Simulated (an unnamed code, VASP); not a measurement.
**TiC3 in VASP and in the unnamed code**

```xyz
4
Lattice="3.9369 0.0000 0.0000 0.0000 3.9369 0.0000 0.0000 0.0000 3.9369" Properties=species:S:1:pos:R:3 pbc="T T T"
Ti    1.9685    1.9685    1.9685
C     1.9685    0.0000    0.0000
C     0.0000    1.9685    0.0000
C     0.0000    0.0000    1.9685
```

Alike in both runs: task relaxation of cell and atoms; functional PBE; k mesh 4 × 4 × 4; occupations gaussian, width 0.1 eV; no spin polarisation.

```csv
,VASP,unnamed code
version,VASP 6.6.1,unnamed code
potentials or method,"VASP PAW PBE potentials, release 64 (Ti_sv, C), cutoff 600 eV","scalar-relativistic, plane waves, PAW"
valence electrons in the cell,24,24
```

The unnamed code gave:

```
gap on the k mesh at the Fermi level, each at its own relaxed structure (eV) : none
relaxed volume (Å³/atom)                                                     : 8.16
relaxed cell length with the largest relative difference (Å)                 : 3.196
```

Question: Which values does VASP return?

Answer: gap on the k mesh at the Fermi level, each at its own relaxed structure (eV): none; relaxed volume (Å³/atom): 8.18; relaxed cell length with the largest relative difference (Å): 3.198.

A gap of «none» marks a metal or a gap that the smearing closes.

The k mesh is coarse, so the values compare programs but aren't converged. Noted on VASP's run: the volume moved by over 15 %.

How long it took:

- unnamed code: 7 s of wall time on 1 thread of an Intel Xeon at 2.7 GHz, started by `dft run input.yaml --threads 1 --pin off --max-ram 2560MiB --backend cpu --events-out ev --progress --plain --runs-dir out`.

Each time is that of a single run on a host shared with other jobs, which can slow it. The unnamed code's time covers its whole relaxation, of 7 steps. The unnamed code was a development build.
